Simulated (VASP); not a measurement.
# HgTe (I-4m2) in VASP: further runs, part 2 of 2

VASP 6.6.1. The steps go on from the part before.

## 3. Single point, PBEsol

Contents of INCAR:

```
SYSTEM = HgTe
  PREC = Accurate
  ENCUT = 500
  EDIFF = 1E-6
  ISMEAR = -1
  SIGMA = 0.05
  LREAL = .False.
  LASPH = .True.
  NELM = 120
  ALGO = Normal
  ISIF = 2
  LWAVE = .False.
  LCHARG = .False.
  GGA = PS
  NBANDS = 16
  GGA_COMPAT = .False.
```

Contents of KPOINTS:

```
regular mesh
0
Gamma
  4 4 4
  0 0 0
```

Contents of POSCAR:

```
HgTe
1.0
   -3.0456030000      3.0456030000      1.5594100000
    3.0456030000     -3.0456030000      1.5594100000
    3.0456030000      3.0456030000     -1.5594100000
Hg Te
1 1
Direct
    0.7500000000      0.2500000000      0.5000000000
    0.0000000000      0.0000000000      0.0000000000
```

Potentials or basis: VASP PAW PBE potentials, release 64 (Hg, Te).

Run with:

```sh
$ cat potpaw_PBE.64/Hg/POTCAR potpaw_PBE.64/Te/POTCAR > POTCAR
$ mpirun -np 1 vasp_std > vasp.out
```

OUTCAR:

```text
SYSTEM = HgTe
   PREC = Accurate
   ENCUT = 500
   EDIFF = 1E-6
   ISMEAR = -1
   LREAL = .False.
   LASPH = .True.
   NELM = 120
   ISIF = 2
   GGA = PS

 ion  position               nearest neighbor table
   1  0.750  0.250  0.500-   2 3.14   2 3.14   2 3.14   2 3.14
   2  0.000  0.000  0.000-   1 3.14   1 3.14   1 3.14   1 3.14

  LATTYP: Found a body centered tetragonal cell.
 ALAT       =     6.0912060000
 C/A-ratio  =     0.5120201156

  Lattice vectors:

 A1 = (  -3.0456030000,   3.0456030000,   1.5594100000)
 A2 = (   3.0456030000,  -3.0456030000,   1.5594100000)
 A3 = (   3.0456030000,   3.0456030000,  -1.5594100000)

Analysis of symmetry for initial positions (statically):
=====================================================================
 Subroutine PRICEL returns:
 Original cell was already a primitive cell.

 Routine SETGRP: Setting up the symmetry group for a
 body centered tetragonal supercell.

 Subroutine GETGRP returns: Found  8 space group operations
 (whereof  8 operations were pure point group operations)
 out of a pool of 16 trial point group operations.

The static configuration has the point symmetry D_2d.

Analysis of symmetry for dynamics (positions and initial velocities):
=====================================================================
 Subroutine PRICEL returns:
 Original cell was already a primitive cell.

 Routine SETGRP: Setting up the symmetry group for a
 body centered tetragonal supercell.

 Subroutine GETGRP returns: Found  8 space group operations
 (whereof  8 operations were pure point group operations)
 out of a pool of 16 trial point group operations.

The dynamic configuration has the point symmetry D_2d.

 Subroutine INISYM returns: Found  8 space group operations
 (whereof  8 operations are pure point group operations),
[... 98 lines left out ...]
   EFERMI =   0.00;   METHOD = LEGACY
   ISMEAR =    -1;   SIGMA  =   0.05  broadening in eV -4-tet -1-fermi 0-gaus
   EFERMI_NEDOS =   21; number of points for ismear=-14 and -15
   IALGO  =     38    algorithm
   IMIX   =      4    mixing-type and parameters
     AMIX     =   0.40;   BMIX     =  1.00
     AMIX_MAG =   1.60;   BMIX_MAG =  1.00
  volume/ion in A,a.u.               =      28.93       195.22
  Fermi-wavevector in a.u.,A,eV,Ry     =   1.109286  2.096246 16.742166  1.230515
  Thomas-Fermi vector in A             =   2.245823
   LORBIT       =      0    0 simple, 1 ext, 2 COOP (PROOUT), +10 PAW based schemes
   GGA     = PS    functional components
   LHFCALC =     F    Hartree Fock is set to
   AEXX    =    0.0000 exact exchange contribution
   IVDW    =     0    specifies the selected vdW correction
   LEPSILON=     F    determine dielectric tensor
   LRPA    =     F    only Hartree local field effects (RPA)
 non-spin polarized calculation
  energy-cutoff  :      500.00
  volume of cell :       57.86
 maximum number of plane-waves:      1501
 NGX is ok and might be reduce to    36

 number of electron      18.0000002 magnetization

 Free energy of the ion-electron system (eV)
  ---------------------------------------------------
  ext. energy  EPLUGINS =         0.00000000
  ---------------------------------------------------
  free energy    TOTEN  =        -4.05165589 eV

  energy without entropy =       -4.04514875  energy(sigma->0) =       -4.04840232

 E-fermi :   3.8344     XC(G=0):  -9.9946

 val. band max:        3.4287236274   @ k =   0.5000   0.5000   0.0000
 cond. band min:       3.8601707970   @ k =  -0.2500  -0.2500   0.2500
 fundamental gap:      0.4314471696
 Fermi energy:         3.8344361954

 k-point     1 :       0.0000    0.0000    0.0000
  band No.  band energies     occupation
      1      -8.0815      2.00000
      2      -3.2876      2.00000
      3      -2.5608      2.00000
      4      -2.4818      2.00000
      5      -2.0608      2.00000
      6      -2.0608      2.00000
[... 224 lines left out ...]
      3      -2.2695      2.00000
      4      -2.0306      2.00000
      5      -2.0306      2.00000
      6      -1.9755      2.00000
[... 8 lines left out ...]
     15      17.7418      0.00000
     16      17.7430      0.00000

------------------------ aborting loop because EDIFF is reached ----------------------------------------

  FORCE on cell =-STRESS in cart. coord.  units (eV):
  Direction    XX          YY          ZZ          XY          YZ          ZX
  --------------------------------------------------------------------------------------
  -------------------------------------------------------------------------------------
  Total       -2.6582082     -2.6582082      1.6432906      0.0000000     -0.0000000      0.0000000
  in kB      -73.6092997    -73.6092997     45.5048899      0.0000000     -0.0000000      0.0000000
  external PRESSURE =     -33.9045698 kB  Pullay stress =       0.0000000 kB

 VOLUME and BASIS-vectors are now :
 -----------------------------------------------------------------------------
  energy-cutoff  :      500.00
  volume of cell :       57.86
      direct lattice vectors                 reciprocal lattice vectors
    -3.045603000  3.045603000  1.559410000     0.000000000  0.164171102  0.320634086
     3.045603000 -3.045603000  1.559410000     0.164171102  0.000000000  0.320634086
     3.045603000  3.045603000 -1.559410000     0.164171102  0.164171102  0.000000000

 POSITION                                       TOTAL-FORCE (eV/Angst)
 -----------------------------------------------------------------------------------
      0.00000      3.04560      0.77970        -0.000000      0.000000     -0.000000
      0.00000      0.00000      0.00000         0.000000     -0.000000      0.000000
 -----------------------------------------------------------------------------------
    total drift:                               -0.000000      0.000000     -0.000000

  FREE ENERGIE OF THE ION-ELECTRON SYSTEM (eV)
  ---------------------------------------------------
  free  energy   TOTEN  =        -4.0516558919 eV

  energy  without entropy=       -4.0451487477  energy(sigma->0) =       -4.04840232
```

OSZICAR:

```text
N       E                     dE             d eps       ncg     rms          rms(c)
DAV:   1     0.894572435256E+02    0.89457E+02   -0.78037E+03   424   0.947E+02
DAV:   2    -0.181786592522E+01   -0.91275E+02   -0.84962E+02   512   0.219E+02
DAV:   3    -0.429094538792E+01   -0.24731E+01   -0.24688E+01   536   0.360E+01
DAV:   4    -0.430137357964E+01   -0.10428E-01   -0.10428E-01   568   0.255E+00
DAV:   5    -0.430149598454E+01   -0.12240E-03   -0.12240E-03   536   0.276E-01    0.773E+00
DAV:   6    -0.406457832516E+01    0.23692E+00   -0.41171E-01   488   0.816E+00    0.544E+00
DAV:   7    -0.405346392913E+01    0.11114E-01   -0.66713E-02   544   0.178E+00    0.198E+00
DAV:   8    -0.405179849593E+01    0.16654E-02   -0.87110E-03   480   0.103E+00    0.246E-01
DAV:   9    -0.405165707367E+01    0.14142E-03   -0.82330E-04   520   0.311E-01    0.581E-02
DAV:  10    -0.405165337030E+01    0.37034E-05   -0.68477E-05   536   0.798E-02    0.426E-02
DAV:  11    -0.405165652068E+01   -0.31504E-05   -0.15030E-05   512   0.292E-02    0.165E-02
DAV:  12    -0.405165589194E+01    0.62873E-06   -0.32820E-06   456   0.174E-02
   1 F= -.40516559E+01 E0= -.40484023E+01  d E =-.650714E-02
```

Wall time 40 s (1 thread of Intel Xeon 8259CL, shared host); peak memory 0.17 GiB.

What came out:

| Property | Result |
| --- | --- |
| Free energy | -4.0517 eV |
| Pressure | -3.4 GPa |
| Band gap on the k mesh | zero (bands 9 and 10 overlap by 2.33 eV) |

Stress tensor (GPa, compression positive):
```
-7.36  0.00  0.00
 0.00 -7.36  0.00
 0.00  0.00  4.55
```

Levels at points of the mesh, in eV from the Fermi level:
```tsv
k point	band 5	band 6	band 7	band 8	band 9	band 10	band 11	band 12	band 13	band 14
(0.00, 0.00, 0.00)	-5.90	-5.90	-3.11	-1.96	-1.96	4.11	4.97	7.25	7.25	9.70
(0.50, 0.00, 0.00)	-6.11	-5.85	-3.98	-1.51	-0.64	0.20	3.57	4.21	6.26	8.54
(0.50, 0.50, 0.00)	-5.87	-5.84	-5.74	-0.41	1.90	2.32	3.31	3.95	9.39	10.76
(0.50, 0.50, 0.50)	-5.87	-5.81	-4.08	-3.88	-3.88	3.75	7.82	8.42	8.42	12.29
```

Caveat: the k points lie up to 0.57 Å⁻¹ apart, too coarse for converged energies and pressures of a metal; the PAW data sets were made with another functional, which shifts forces and pressure a little; spin-orbit coupling is left out, which moves the levels of the heavy elements.

The gap in the log of VASP goes by the Fermi energy; the results here count the filled bands.